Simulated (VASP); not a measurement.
# SiC (F-43m) in VASP: settings compared, part 2 of 2

VASP 6.6.1. Earlier steps stand in the parts before.

### 3 Single point, PBE

INCAR

```
  PREC = Accurate
  ENCUT = 600
  EDIFF = 1E-6
  ISMEAR = 0
  SIGMA = 0.01
  LREAL = Auto
  LASPH = T
  NELM = 120
  ALGO = Normal
  ISIF = 2
  LWAVE = F
  LCHARG = T
  GGA = PE
  LELF = T
  LVHAR = T
  NBANDS = 86
  GGA_COMPAT = F
```

KPOINTS

```
Automatic mesh
0
Gamma
  1 1 1
  0.25 0.25 0.25
```

POSCAR

```
SiC
1.0
   -4.3797238600      4.3797238600     -4.3797238600
    4.3797238600      4.3797238600      4.3797238600
    4.3797238600     -4.3797238600     -4.3797238600
Si C
16 16
Direct
    0.0000000000      0.0000000000      0.7500000000
    0.0000000000      0.2500000000      0.5000000000
    0.0000000000      0.5000000000      0.2500000000
    0.0000000000      0.7500000000      0.0000000000
    0.2500000000      0.0000000000      0.5000000000
    0.2500000000      0.2500000000      0.2500000000
    0.2500000000      0.5000000000      0.0000000000
    0.2500000000      0.7500000000      0.7500000000
    0.5000000000      0.0000000000      0.2500000000
    0.5000000000      0.2500000000      0.0000000000
    0.5000000000      0.5000000000      0.7500000000
    0.5000000000      0.7500000000      0.5000000000
    0.7500000000      0.0000000000      0.0000000000
    0.7500000000      0.2500000000      0.7500000000
    0.7500000000      0.5000000000      0.5000000000
    0.7500000000      0.7500000000      0.2500000000
    0.0000000000      0.0000000000      0.0000000000
    0.0000000000      0.2500000000      0.7500000000
    0.0000000000      0.5000000000      0.5000000000
    0.0000000000      0.7500000000      0.2500000000
    0.2500000000      0.0000000000      0.7500000000
    0.2500000000      0.2500000000      0.5000000000
    0.2500000000      0.5000000000      0.2500000000
    0.2500000000      0.7500000000      0.0000000000
    0.5000000000      0.0000000000      0.5000000000
    0.5000000000      0.2500000000      0.2500000000
    0.5000000000      0.5000000000      0.0000000000
    0.5000000000      0.7500000000      0.7500000000
    0.7500000000      0.0000000000      0.2500000000
    0.7500000000      0.2500000000      0.0000000000
    0.7500000000      0.5000000000      0.7500000000
    0.7500000000      0.7500000000      0.5000000000
```

Potentials or basis: VASP PAW PBE potentials, release 64 (Si, C).

On the command line:

```
> cat potpaw_PBE.64/Si/POTCAR potpaw_PBE.64/C/POTCAR > POTCAR
> mpirun -np 1 vasp_std > vasp.out
```

OUTCAR:

```text
PREC = Accurate
   ENCUT = 600
   EDIFF = 1E-6
   ISMEAR = 0
   LREAL = Auto
   LASPH = T
   NELM = 120
   ISIF = 2
   GGA = PE

 ion  position               nearest neighbor table
   1  0.000  0.000  0.750-  17 1.90  18 1.90  21 1.90  32 1.90   7 3.10   8 3.10  10 3.10  13 3.10
                            14 3.10   2 3.10   4 3.10   5 3.10   6 3.10  16 3.10  15 3.10  12 3.10
   2  0.000  0.250  0.500-  18 1.90  19 1.90  22 1.90  29 1.90   7 3.10   8 3.10  11 3.10  14 3.10
                            15 3.10   1 3.10   3 3.10   5 3.10   6 3.10  13 3.10  16 3.10   9 3.10
[... 319 lines left out ...]
  in kB        3.1513265      3.1513265      3.1513265     -0.0000000     -0.0000000     -0.0000000
  external PRESSURE =       3.1513265 kB  Pullay stress =       0.0000000 kB

 VOLUME and BASIS-vectors are now :
 -----------------------------------------------------------------------------
  energy-cutoff  :      600.00
  volume of cell :      336.05
      direct lattice vectors                 reciprocal lattice vectors
    -4.379723860  4.379723860 -4.379723860     0.000000000  0.114162449 -0.114162449
     4.379723860  4.379723860  4.379723860     0.114162449  0.114162449  0.000000000
     4.379723860 -4.379723860 -4.379723860     0.114162449  0.000000000 -0.114162449

 POSITION                                       TOTAL-FORCE (eV/Angst)
 -----------------------------------------------------------------------------------
      3.28479     -3.28479     -3.28479         0.000000     -0.000000      0.000000
      3.28479     -1.09493     -1.09493        -0.000000      0.000000      0.000000
      3.28479      1.09493      1.09493         0.000000     -0.000000      0.000000
      3.28479      3.28479      3.28479        -0.000000      0.000000     -0.000000
      1.09493     -1.09493     -3.28479         0.000000      0.000000      0.000000
      1.09493      1.09493     -1.09493        -0.000000     -0.000000      0.000000
[... 24 lines left out ...]
      2.18986      2.18986     -4.37972        -0.000000     -0.000000      0.000000
      2.18986      4.37972     -2.18986         0.000000     -0.000000      0.000000
 -----------------------------------------------------------------------------------
    total drift:                               -0.000002     -0.000002      0.000002

  FREE ENERGIE OF THE ION-ELECTRON SYSTEM (eV)
  ---------------------------------------------------
  free  energy   TOTEN  =      -239.0552517307 eV

  energy  without entropy=     -239.0552517307  energy(sigma->0) =     -239.05525173
```

stdout:

```text
POSCAR found type information on POSCAR SiC
 POSCAR found :  2 types and      32 ions
 scaLAPACK will be used
 LDA part: xc-table for (Slater+PW92), standard interpolation
 POSCAR, INCAR and KPOINTS ok, starting setup
 FFT: planning ... GRIDC
 FFT: planning ... GRID_SOFT
 FFT: planning ... GRID
 WAVECAR not read
 entering main loop
```

Wall time 2.5 min (1 thread of Intel Xeon 8481C, shared host); peak memory 0.52 GiB.

What came out:

| Quantity | Value |
| --- | --- |
| Free energy | -239.0553 eV |
| Pressure | 0.3 GPa |
| Band gap on the k mesh | 4.28 eV |

Levels at points of the mesh, in eV from the valence-band top:
```tsv
k point	band 62	band 63	band 64	band 65	band 66	band 67
(0.25, 0.25, 0.25)	0.00	0.00	0.00	4.28	4.28	4.28
```

Caveat: the k points lie up to 1.01 Å⁻¹ apart; a shifted mesh leaves out Γ, where band edges can lie.

### 4 Single point, r2SCAN

POSCAR

```
SiC
1.0
    0.0000000000      2.1898619285      2.1898619285
    2.1898619285      0.0000000000      2.1898619285
    2.1898619285      2.1898619285      0.0000000000
Si C
1 1
Direct
    0.7500000005      0.7500000005      0.7500000005
    0.0000000000      0.0000000000      0.0000000000
```

INCAR.step1

```
SYSTEM = SiC
PREC     = Accurate       ! precision mode
ENCUT    = 660            ! plane-wave cutoff, eV
ISMEAR   = -1             ! smearing method
SIGMA    = 0.01           ! smearing width, eV
LREAL    = .False.        ! projectors in reciprocal space
LASPH    = .True.         ! aspherical terms in the spheres
NELM     = 120            ! most SCF steps
NBANDS   = 11             ! bands
GGA      = PE             ! functional
ALGO     = Normal         ! electronic algorithm
EDIFF    = 1E-5           ! SCF threshold, eV
LWAVE    = .True.         ! write WAVECAR
LCHARG   = .False.        ! write CHGCAR
GGA_COMPAT= .False.
```

INCAR.step2

```
SYSTEM = SiC
PREC     = Accurate       ! precision mode
ENCUT    = 660            ! plane-wave cutoff, eV
EDIFF    = 1E-6           ! SCF threshold, eV
ISMEAR   = -1             ! smearing method
SIGMA    = 0.01           ! smearing width, eV
LREAL    = .False.        ! projectors in reciprocal space
LASPH    = .True.         ! aspherical terms in the spheres
NELM     = 120            ! most SCF steps
ALGO     = Normal         ! electronic algorithm
ISIF     = 2              ! what is computed and relaxed
LWAVE    = .False.        ! write WAVECAR
LCHARG   = .False.        ! write CHGCAR
METAGGA  = R2SCAN         ! meta-GGA
LMIXTAU  = .True.       
NBANDS   = 11             ! bands
ISTART   = 1            
GGA_COMPAT= .False.
```

KPOINTS

```
Automatic mesh
0
Gamma
  11 11 11
  0 0 0
```

On the command line:

```
> cat potpaw_PBE.64/Si/POTCAR potpaw_PBE.64/C/POTCAR > POTCAR
> cp INCAR.step1 INCAR
> mpirun -np 1 vasp_std > vasp.out
> cp INCAR.step2 INCAR
> mpirun -np 1 vasp_std > vasp.out
```

Run time: 1.9 min. Hardware: 1 thread of Intel Xeon (Emerald Rapids), shared host; peak memory 0.16 GiB.

It converged, with:

| Quantity | Value |
| --- | --- |
| Free energy | -19.3275 eV |
| Pressure | -3.9 GPa |
| Band gap on the k mesh | 1.84 eV (least direct gap 5.09 eV) |

Levels at points of the mesh, in eV from the valence-band top:
```tsv
k point	band 1	band 2	band 3	band 4	band 5	band 6	band 7	band 8	band 9
(0.00, 0.00, 0.00)	-16.06	0.00	0.00	0.00	6.65	7.74	7.74	7.74	15.12
```

Caveat: the cell stands under tension; the PAW data sets were made with another functional, which shifts forces and pressure a little; an odd mesh through Γ misses points on the zone boundary, where band edges can lie.

### 5 Single point, PBE

INCAR

```
SYSTEM = SiC
ALGO = Normal
EDIFF = 1E-6
ENCUT = 600
GGA = PE
GGA_COMPAT = .False.
ISIF = 2
ISMEAR = -1
LASPH = .True.
LCHARG = .False.
LREAL = .False.
LWAVE = .False.
NBANDS = 11
NELM = 120
PREC = Accurate
SIGMA = 0.01
```

KPOINTS

```
k-points
0
Gamma
  11 11 11
  0 0 0
```

Changes to POSCAR since step 4:

```diff
@@ -8,3 +8,3 @@
 Direct
-    0.7500000005      0.7500000005      0.7500000005
+    0.7500000000      0.7500000000      0.7500000000
     0.0000000000      0.0000000000      0.0000000000
```

On the command line:

```
> cat potpaw_PBE.64/Si/POTCAR potpaw_PBE.64/C/POTCAR > POTCAR
> mpirun -np 1 vasp_std > vasp.out
```

It took 18 s on 1 thread of Intel Xeon 8481C, shared host; peak memory 0.16 GiB.

It converged, with:

```yaml
Free_energy: -15.0623 eV
Pressure: -0.2 GPa
Band_gap_on_the_k_mesh: 1.47 eV (least direct gap 4.58 eV)
```

Levels at points of the mesh, in eV from the valence-band top:
```csv
k point,band 2,band 3,band 4,band 5,band 6,band 7
"(0.00, 0.00, 0.00)",0.00,0.00,0.00,6.06,7.21,7.21
```

Caveat: an odd mesh through Γ misses points on the zone boundary, where band edges can lie.

### 6 Summary

| level | potentials or basis | cell | k mesh | cutoff (eV) | smearing | gap on the mesh (eV) | pressure (GPa) |
| --- | --- | --- | --- | --- | --- | --- | --- |
| LDA | VASP PAW LDA potentials, release 64 (Si, C) | a = 7.586 Å, angles 109.5°, 32 atoms, atomic positions A | 1 × 1 × 1, shifted | 600 | fermi-dirac 0.01 eV | 4.19 | -6.8 |
| PBE | VASP PAW PBE potentials, release 64 (Si, C) | a = 7.586 Å, angles 109.5°, 32 atoms, atomic positions A | 1 × 1 × 1, shifted | 600 | gaussian 0.01 eV | 4.28 | 0.3 |
| r2SCAN | VASP PAW PBE potentials, release 64 (Si, C) | a = 3.097 Å, angles 60.0°, 2 atoms, atomic positions B | 11 × 11 × 11 | 660 | fermi-dirac 0.01 eV | 1.84 | -3.9 |
| PBE | VASP PAW PBE potentials, release 64 (Si, C) | a = 3.097 Å, angles 60.0°, 2 atoms, atomic positions B | 11 × 11 × 11 | 600 | fermi-dirac 0.01 eV | 1.47 | -0.2 |

Alike in all rows: task single point; no spin polarisation.

Caveats: some runs use coarse meshes; a shifted mesh leaves out Γ, where band edges can lie (at least some runs); an odd mesh through Γ misses points on the zone boundary, where band edges can lie (at least some runs); the cell stands under tension (at least some runs); the PAW data sets were made with another functional, which shifts forces and pressure a little (at least some runs).

Absolute energies hang on the potentials; compare differences alone.
